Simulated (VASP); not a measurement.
A run of VASP 6.6.1:

File INCAR:

```
  PREC = Accurate
  ENCUT = 600
  EDIFF = 1E-6
  ISMEAR = 0
  SIGMA = 0.05
  LREAL = F
  LASPH = T
  NELM = 120
  ALGO = Normal
  ISIF = 2
  LWAVE = F
  LCHARG = F
  GGA = PS
  NBANDS = 25
  GGA_COMPAT = F
```

Contents of KPOINTS:

```
regular mesh
0
Gamma
  4 4 4
```

The input POSCAR:

```
K3HO
1.0
    5.5144516100      0.0000000000      0.0000000000
    0.0000000000      5.5144516100      0.0000000000
    0.0000000000      0.0000000000      5.5144516100
H O K
1 1 3
Direct
    0.0000000000      0.0000000000      0.0000000000
    0.5000000000      0.5000000000      0.5000000000
    0.5000000000      0.5000000000      0.0000000000
    0.5000000000      0.0000000000      0.5000000000
    0.0000000000      0.5000000000      0.5000000000
```

Potentials or basis: VASP PAW PBE potentials, release 64 (H, O, K_sv).

Launch:

```sh
$ cat potpaw_PBE.64/H/POTCAR potpaw_PBE.64/O/POTCAR potpaw_PBE.64/K_sv/POTCAR > POTCAR
$ mpirun -np 1 vasp_std > vasp.out
```

Hardware: 1 thread of Intel Xeon 8481C, on a shared host.

Estimate the wall time of this run.

Run time: 51 s on 1 thread of Intel Xeon 8481C, on a shared host, peak memory 0.33 GiB. Counts: scf iterations 16, k points 10.
